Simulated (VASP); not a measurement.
# SnO (P4/nmm) in VASP: further runs, part 2 of 2

VASP 6.6.1. The steps go on from the part before.

**4. Single point, r2SCAN+D4**

This run uses another cell than the first one, of 17.41 Å³/atom.

File POSCAR:

```
SnO
1.0
    3.7880991788      0.0000000000      0.0000000000
    0.0000000000      3.7880991788      0.0000000000
    0.0000000000      0.0000000000      4.8541142359
Sn O
2 2
Direct
    0.5000000000      0.0000000000      0.7646261400
    0.0000000000      0.5000000000      0.2353738600
    0.0000000000      0.0000000000      0.0000000000
    0.5000000000      0.5000000000      0.0000000000
```

File INCAR.step1:

```
PREC     = Accurate       # precision mode
ENCUT    = 520            # plane-wave cutoff, eV
ISMEAR   = -1             # smearing method
SIGMA    = 0.05           # smearing width, eV
LREAL    = False          # projectors in reciprocal space
LASPH    = True           # aspherical terms in the spheres
NELM     = 60             # most SCF steps
NBANDS   = 28             # bands
GGA      = PE             # functional
ALGO     = Normal         # electronic algorithm
EDIFF    = 1E-4           # SCF threshold, eV
LWAVE    = True           # write WAVECAR
LCHARG   = False          # write CHGCAR
```

File INCAR.step2:

```
PREC     = Accurate       # precision mode
ENCUT    = 520            # plane-wave cutoff, eV
EDIFF    = 1E-6           # SCF threshold, eV
ISMEAR   = -1             # smearing method
SIGMA    = 0.05           # smearing width, eV
LREAL    = False          # projectors in reciprocal space
LASPH    = True           # aspherical terms in the spheres
NELM     = 60             # most SCF steps
ALGO     = Normal         # electronic algorithm
ISIF     = 2              # what is computed and relaxed
LWAVE    = False          # write WAVECAR
LCHARG   = True           # write CHGCAR
METAGGA  = R2SCAN         # meta-GGA
LMIXTAU  = True         
IVDW     = 13             # dispersion correction
VDW_S6   = 1.0          
VDW_S8   = 0.6018749    
VDW_A1   = 0.51559235   
VDW_A2   = 5.77342911   
LELF     = True           # ELF
LVHAR    = True         
NBANDS   = 28             # bands
ISTART   = 1
```

File KPOINTS:

```
regular mesh
0
Gamma
  7 7 6
```

Potentials or basis: VASP PAW PBE potentials, release 64 (Sn_d, O).

Started as:

```console
cat potpaw_PBE.64/Sn_d/POTCAR potpaw_PBE.64/O/POTCAR > POTCAR
cp INCAR.step1 INCAR
mpirun -np 1 vasp_std > vasp.out
cp INCAR.step2 INCAR
mpirun -np 1 vasp_std > vasp.out
```

OUTCAR:

```text
PREC = Accurate
   ENCUT = 520
   EDIFF = 1E-6
   ISMEAR = -1
   LREAL = False
   LASPH = True
   NELM = 60
   ISIF = 2
   METAGGA = R2SCAN
   IVDW = 13
   ISTART = 1

 ion  position               nearest neighbor table
   1  0.500  0.000  0.765-   3 2.21   4 2.21   4 2.21   3 2.21   2 3.52   2 3.52   2 3.52   2 3.52
                             2 3.71   2 3.71   2 3.71   2 3.71
   2  0.000  0.500  0.235-   3 2.21   4 2.21   3 2.21   4 2.21   1 3.52   1 3.52   1 3.52   1 3.52
                             1 3.71   1 3.71   1 3.71   1 3.71
   3  0.000  0.000  0.000-   1 2.21   2 2.21   2 2.21   1 2.21
   4  0.500  0.500  0.000-   1 2.21   2 2.21   1 2.21   2 2.21

  LATTYP: Found a simple tetragonal cell.
 ALAT       =     3.7880991788
 C/A-ratio  =     1.2814116016

  Lattice vectors:

 A1 = (   3.7880991788,   0.0000000000,   0.0000000000)
 A2 = (   0.0000000000,   3.7880991788,   0.0000000000)
 A3 = (   0.0000000000,   0.0000000000,   4.8541142359)

Analysis of symmetry for initial positions (statically):
=====================================================================
 Subroutine PRICEL returns:
 Original cell was already a primitive cell.

 Routine SETGRP: Setting up the symmetry group for a
 simple tetragonal supercell.

 Subroutine GETGRP returns: Found 16 space group operations
 (whereof  8 operations were pure point group operations)
 out of a pool of 16 trial point group operations.

The static configuration has the point symmetry D_2d.
 The point group associated with its full space group is D_4h.

Analysis of symmetry for dynamics (positions and initial velocities):
=====================================================================
 Subroutine PRICEL returns:
 Original cell was already a primitive cell.

 Routine SETGRP: Setting up the symmetry group for a
 simple tetragonal supercell.

 Subroutine GETGRP returns: Found 16 space group operations
 (whereof  8 operations were pure point group operations)
 out of a pool of 16 trial point group operations.

The dynamic configuration has the point symmetry D_2d.
 The point group associated with its full space group is D_4h.

 Subroutine INISYM returns: Found 16 space group operations
 (whereof  8 operations are pure point group operations),
 and found     1 'primitive' translations

----------------------------------------------------------------------------------------

                                     Primitive cell

  volume of cell :      69.6551

  direct lattice vectors                    reciprocal lattice vectors
     3.788099179  0.000000000  0.000000000     0.263984641  0.000000000  0.000000000
     0.000000000  3.788099179  0.000000000     0.000000000  0.263984641  0.000000000
     0.000000000  0.000000000  4.854114236     0.000000000  0.000000000  0.206010809

  length of vectors
     3.788099179  3.788099179  4.854114236     0.263984641  0.263984641  0.206010809

  position of ions in fractional coordinates (direct lattice)
     0.500000000  0.000000000  0.764626140
     0.000000000  0.500000000  0.235373860
     0.000000000  0.000000000  0.000000000
     0.500000000  0.500000000  0.000000000

  ion indices of the primitive-cell ions
   primitive index   ion index
                 1           1
                 2           2
                 3           3
                 4           4

[... 26 lines left out ...]
 Following reciprocal coordinates:
            Coordinates               Weight
  0.000000  0.000000  0.000000      1.000000
  0.142857  0.000000  0.000000      4.000000
  0.285714  0.000000  0.000000      4.000000
  0.428571  0.000000  0.000000      4.000000
  0.142857  0.142857  0.000000      4.000000
  0.285714  0.142857  0.000000      8.000000
[... 16 lines left out ...]
  0.285714  0.000000  0.333333      8.000000
  0.428571  0.000000  0.333333      8.000000
 [... further k-points ...]
   k-points           NKPTS =     40   k-points in BZ     NKDIM =     40   number of bands    NBANDS=     28
   number of dos      NEDOS =    301   number of ions     NIONS =      4
   total plane-waves  NPLWV =  28224
   dimension x,y,z NGX =    28 NGY =   28 NGZ =   36
   dimension x,y,z NGXF=    56 NGYF=   56 NGZF=   72
   ions per type =               2   2
   NGX,Y,Z   is equivalent  to a cutoff of  12.29, 12.29, 12.33 a.u.
   NGXF,Y,Z  is equivalent  to a cutoff of  24.58, 24.58, 24.66 a.u.
 SYSTEM =  unknown system
   PREC   = accura    normal or accurate (medium, high low for compatibility)
   ISTART =      1    job   : 0-new  1-cont  2-samecut
   ICHARG =      0    charge: 1-file 2-atom 10-const
   ISPIN  =      1    spin polarized calculation?
   LNONCOLLINEAR =      F non collinear calculations
   LSORBIT =      F    spin-orbit coupling
   LASPH  =      T    aspherical Exc in radial PAW
   ENCUT  =  520.0 eV  38.22 Ry    6.18 a.u.   7.04  7.04  9.03*2*pi/ulx,y,z
   NELM   =     60;   NELMIN=  2; NELMDL=  0     # of ELM steps
   EDIFF  = 0.1E-05   stopping-criterion for ELM
   LREAL  =      F    real-space projection
   EDIFFG = 0.1E-04   stopping-criterion for IOM
   NSW    =      0    number of steps for IOM
   IBRION =     -1    ionic relax: 0-MD 1-quasi-New 2-CG
   NFREE  =      0    steps in history (QN), initial steepest desc. (CG)
   ISIF   =      2    stress and relaxation
   ISYM   =      2    0-nonsym 1-usesym 2-fastsym
   POTIM  = 0.5000    time-step for ionic-motion
   TEBEG  =    0.0;   TEEND  =   0.0 temperature during run
   PSTRESS=    0.0 pullay stress
   NELECT =      40.0000    total number of electrons
   NUPDOWN=      -1.0000    fix difference up-down
   EMIN   =  10.00;   EMAX   =-10.00  energy-range for DOS
   EFERMI =   0.00;   METHOD = LEGACY
   ISMEAR =    -1;   SIGMA  =   0.05  broadening in eV -4-tet -1-fermi 0-gaus
   EFERMI_NEDOS =   21; number of points for ismear=-14 and -15
   IALGO  =     38    algorithm
   IMIX   =      4    mixing-type and parameters
     AMIX     =   0.40;   BMIX     =  1.00
     AMIX_MAG =   1.60;   BMIX_MAG =  1.00
  volume/ion in A,a.u.               =      17.41       117.51
  Fermi-wavevector in a.u.,A,eV,Ry     =   1.360747  2.571438 25.192975  1.851631
  Thomas-Fermi vector in A             =   2.487382
   LORBIT       =      0    0 simple, 1 ext, 2 COOP (PROOUT), +10 PAW based schemes
   METAGGA = R2SCAN    functional components
   LHFCALC =     F    Hartree Fock is set to
   AEXX    =    0.0000 exact exchange contribution
   IVDW    =    13    specifies the selected vdW correction
   LEPSILON=     F    determine dielectric tensor
   LRPA    =     F    only Hartree local field effects (RPA)
 non-spin polarized calculation
  energy-cutoff  :      520.00
  volume of cell :       69.66
 maximum number of plane-waves:      1896
   NGX = 15   NGY = 15   NGZ = 19

 number of electron      39.9999999 magnetization

 Free energy of the ion-electron system (eV)
  ---------------------------------------------------
  ext. energy  EPLUGINS =         0.00000000
  ---------------------------------------------------
  free energy    TOTEN  =       -66.89277964 eV

  energy without entropy =      -66.89262403  energy(sigma->0) =      -66.89270184

 E-fermi :   7.4889     XC(G=0): -10.9593

 val. band max:        7.2968662248   @ k =   0.0000   0.0000   0.0000
 cond. band min:       7.7185857186   @ k =   0.4286   0.4286   0.0000
 fundamental gap:      0.4217194938
 Fermi energy:         7.4888615208

 k-point     1 :       0.0000    0.0000    0.0000
  band No.  band energies     occupation
      1     -15.7686      2.00000
      2     -15.1657      2.00000
      3     -15.1531      2.00000
      4     -15.1531      2.00000
      5     -15.0997      2.00000
      6     -15.0789      2.00000
[... 733 lines left out ...]
     27      16.5861      0.00000
     28      17.4473      0.00000

 [... further k-points ...]

------------------------ aborting loop because EDIFF is reached ----------------------------------------

  DFT-D4 for vdW energy calculation

  Edisp (eV):   -0.39076

  FORCE on cell =-STRESS in cart. coord.  units (eV):
  Direction    XX          YY          ZZ          XY          YZ          ZX
  --------------------------------------------------------------------------------------
  -------------------------------------------------------------------------------------
  Total       0.66216     0.66216     0.46342     0.00000     0.00000     0.00000
  in kB      15.23072    15.23072    10.65950     0.00000     0.00000     0.00000
  external pressure =       13.71 kB  Pullay stress =        0.00 kB

 VOLUME and BASIS-vectors are now :
 -----------------------------------------------------------------------------
  energy-cutoff  :      520.00
  volume of cell :       69.66
      direct lattice vectors                 reciprocal lattice vectors
     3.788099179  0.000000000  0.000000000     0.263984641  0.000000000  0.000000000
     0.000000000  3.788099179  0.000000000     0.000000000  0.263984641  0.000000000
     0.000000000  0.000000000  4.854114236     0.000000000  0.000000000  0.206010809

 POSITION                                       TOTAL-FORCE (eV/Angst)
 -----------------------------------------------------------------------------------
      1.89405      0.00000      3.71158        -0.000000      0.000000     -0.313725
      0.00000      1.89405      1.14253         0.000000      0.000000      0.313725
      0.00000      0.00000      0.00000        -0.000000      0.000000      0.000000
      1.89405      1.89405      0.00000         0.000000     -0.000000      0.000000
 -----------------------------------------------------------------------------------
    total drift:                                0.000000      0.000000      0.000000

  FREE ENERGIE OF THE ION-ELECTRON SYSTEM (eV)
  ---------------------------------------------------
  free  energy   TOTEN  =       -67.2835355150 eV

  energy  without entropy=      -67.2833799034  energy(sigma->0) =      -67.28345771
```

Run time: 95 s. Hardware: 1 thread of Intel Xeon 6975P-C (Granite Rapids), shared host; peak memory 0.21 GiB.

Results:

```yaml
Free_energy: -67.2835 eV
Pressure: 1.4 GPa
Largest_force: 0.314 eV/Å
Band_gap_on_the_k_mesh: 0.42 eV (least direct gap 2.36 eV)
Dispersion_energy_per_atom: -0.098 eV
```

Forces on the atoms (eV/Å):
```
Sn   0.000  0.000 -0.314
Sn   0.000  0.000  0.314
O    0.000  0.000  0.000
O    0.000  0.000  0.000
```

Caveat: semilocal functionals underestimate gaps, and a narrow one can read as zero; the PAW data sets were made with another functional, which shifts forces and pressure a little; spin-orbit coupling is left out, which moves the levels of the heavy elements.

**5. Single point, r2SCAN+D4**

This run uses another cell than the first one, of 17.77 Å³/atom.

File POSCAR:

```
SnO
1.0
    3.8136952200      0.0000000000      0.0000000000
    0.0000000000      3.8136952200      0.0000000000
    0.0000000000      0.0000000000      4.8869133000
Sn O
2 2
Direct
    0.5000000000      0.0000000000      0.7646261400
    0.0000000000      0.5000000000      0.2353738600
    0.0000000000      0.0000000000      0.0000000000
    0.5000000000      0.5000000000      0.0000000000
```

File INCAR.step1:

```
  PREC = Accurate
  ENCUT = 520
  ISMEAR = -1
  SIGMA = 0.05
  LREAL = False
  LASPH = True
  NELM = 80
  NBANDS = 28
  GGA = PE
  ALGO = Normal
  EDIFF = 1E-4
  LWAVE = True
  LCHARG = False
```

File INCAR.step2:

```
  PREC = Accurate
  ENCUT = 520
  EDIFF = 1E-6
  ISMEAR = -1
  SIGMA = 0.05
  LREAL = False
  LASPH = True
  NELM = 80
  ALGO = Normal
  ISIF = 2
  LWAVE = False
  LCHARG = False
  METAGGA = R2SCAN
  LMIXTAU = True
  IVDW = 13
  VDW_S6 = 1.0
  VDW_S8 = 0.6018749
  VDW_A1 = 0.51559235
  VDW_A2 = 5.77342911
  NBANDS = 28
  ISTART = 1
```

File KPOINTS:

```
Automatic mesh
0
Gamma
  7 7 6
```

Started as:

```console
cat potpaw_PBE.64/Sn_d/POTCAR potpaw_PBE.64/O/POTCAR > POTCAR
cp INCAR.step1 INCAR
mpirun -np 1 vasp_std > vasp.out
cp INCAR.step2 INCAR
mpirun -np 1 vasp_std > vasp.out
```

It took 1.7 min on 1 thread of Intel Xeon 6975P-C (Granite Rapids), shared host; peak memory 0.21 GiB.

It converged, with:

| Item | Value |
| --- | --- |
| Free energy | -67.2880 eV |
| Pressure | -0.7 GPa |
| Largest force | 0.017 eV/Å |
| Band gap on the k mesh | 0.51 eV (least direct gap 2.37 eV) |
| Dispersion energy per atom | -0.096 eV |

Forces on the atoms (eV/Å):
```
Sn   0.000  0.000 -0.017
Sn   0.000  0.000  0.017
O    0.000  0.000  0.000
O    0.000  0.000  0.000
```

Stress tensor (GPa, compression positive):
```
-0.71  0.00  0.00
 0.00 -0.71  0.00
 0.00  0.00 -0.61
```

Levels at points of the mesh, in eV from the valence-band top:
```tsv
k point	band 16	band 17	band 18	band 19	band 20	band 21	band 22	band 23	band 24	band 25
(0.00, 0.00, 0.00)	-6.65	-3.84	-3.54	-3.54	0.00	2.37	4.52	4.93	4.93	6.03
(0.00, 0.00, 0.50)	-3.90	-3.55	-3.55	-3.16	-2.49	1.98	3.20	3.20	3.84	8.31
```

Caveat: semilocal functionals underestimate gaps, and a narrow one can read as zero; the PAW data sets were made with another functional, which shifts forces and pressure a little; spin-orbit coupling is left out, which moves the levels of the heavy elements.

**6. The runs side by side**

| cell | gap on the mesh (eV) | pressure (GPa) | largest force (eV/Å) |
| --- | --- | --- | --- |
| a = 3.736, b = 3.736, c = 4.787 Å, 4 atoms | 0.24 | 6.2 | 0.98 |
| a = 3.762, b = 3.762, c = 4.821 Å, 4 atoms | 0.33 | 3.7 | 0.63 |
| a = 3.788, b = 3.788, c = 4.854 Å, 4 atoms | 0.42 | 1.4 | 0.31 |
| a = 3.814, b = 3.814, c = 4.887 Å, 4 atoms | 0.51 | -0.7 | 0.02 |

Alike in all rows: task single point; level r2SCAN+D4; potentials or basis VASP PAW PBE potentials, release 64 (Sn_d, O); no spin polarisation; k mesh 7 × 7 × 6; cutoff (eV) 520; smearing fermi-dirac 0.05 eV.

Caveats: semilocal functionals underestimate gaps, and a narrow one can read as zero; the PAW data sets were made with another functional, which shifts forces and pressure a little; spin-orbit coupling is left out, which moves the levels of the heavy elements; the cell stands under pressure (at least some runs).

Total energies depend on the potentials used, so only differences within one code and one set of settings carry meaning.
